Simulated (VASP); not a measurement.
## AlN: relaxation of cell and atoms with HSE06

AlN:

```
Al N
1.0
     3.10669    0.00000    0.00000
    -1.55335    2.69048    0.00000
     0.00000    0.00000    4.97859
Al N
2 2
Direct
  0.33333 0.66667 0.99670
  0.66667 0.33333 0.49670
  0.33333 0.66667 0.37830
  0.66667 0.33333 0.87830
```

```json
{
 "Program": "VASP 6.6.1",
 "Task": "relaxation of cell and atoms",
 "Functional": "HSE06",
 "Potentials or basis": "VASP PAW PBE potentials, release 64 (Al, N)",
 "Cutoff": "600 eV",
 "k mesh": "6 × 6 × 4",
 "Occupations": "fermi-dirac, width 0.02 eV",
 "Spin": "no spin polarisation",
 "Dipole correction": "no",
 "Grid for exact exchange (PRECFOCK)": "Normal",
 "Further INCAR settings": "ALGO = Normal; EDIFF = 1e-07; IBRION = 2; EDIFFG = -0.005; NSW = 80; ISIF = 3",
 "Share of exact exchange": "0.25",
 "Screening parameter": "0.2079 1/Å"
}
```

The relaxed volume is 10.36 Å³/atom and the relaxed cell is a = 3.103 Å, b = 3.103 Å, c = 4.970 Å, α = 90.00°, β = 90.00°, γ = 120.00°. The space group after relaxing (to 0.1 Å) is P6_3mc (No. 186). The energy gained by relaxing is 0.1 meV/atom. The ionic steps are 5, the pressure after relaxing is 0.0 GPa and the largest force after relaxing is 0.004 eV/Å. The band gap on the k mesh is 5.63 eV.

Forces in eV/Å, atoms in the order of the input:
```
Al   0.000  0.000 -0.004
Al   0.000  0.000 -0.004
N    0.000  0.000  0.004
N    0.000  0.000  0.004
```

The path:
| step | energy change (eV) | largest force (eV/Å) | pressure (GPa) | volume (Å³) |
| --- | --- | --- | --- | --- |
| 1 | 0.0000 | 0.0076 | -0.83 | 41.61 |
| 2 | 0.0000 | 0.0068 | 0.83 | 41.29 |
| 3 | -0.0004 | 0.0072 | 0.01 | 41.45 |
| 4 | -0.0004 | 0.0072 | 0.00 | 41.45 |
| 5 | -0.0004 | 0.0042 | -0.01 | 41.45 |

Final structure:
```yaml
crystal:
  lattice:
    - [3.10338, 0.00000, 0.00000]
    - [-1.55169, 2.68760, 0.00000]
    - [0.00000, 0.00000, 4.96990]
  atoms:
    - { symbol: Al, position: [0.33333, 0.66667, 0.99660] }
    - { symbol: Al, position: [0.66667, 0.33333, 0.49661] }
    - { symbol: N, position: [0.33333, 0.66667, 0.37839] }
    - { symbol: N, position: [0.66667, 0.33333, 0.87840] }
```

Levels at points of the mesh, in eV from the valence-band top:
| k point | band 6 | band 7 | band 8 | band 9 | band 10 | band 11 |
| --- | --- | --- | --- | --- | --- | --- |
| (0.00, 0.00, 0.00) | -0.24 | -0.24 | 0.00 | 5.63 | 8.19 | 12.53 |
| (0.50, 0.00, 0.00) | -2.32 | -1.91 | -0.77 | 7.18 | 7.20 | 9.78 |
| (0.00, 0.00, 0.50) | -0.61 | -0.61 | -0.61 | 8.01 | 8.01 | 12.06 |
| (0.50, 0.00, 0.50) | -1.63 | -1.50 | -1.50 | 6.67 | 6.67 | 10.83 |

Wall time 30 min on 4 MPI ranks on Oxide Virtual Turin-like Processor, on a shared host, peak memory 0.27 GiB a rank.

Caveat: the PAW data sets were made with another functional, which shifts forces and pressure a little.
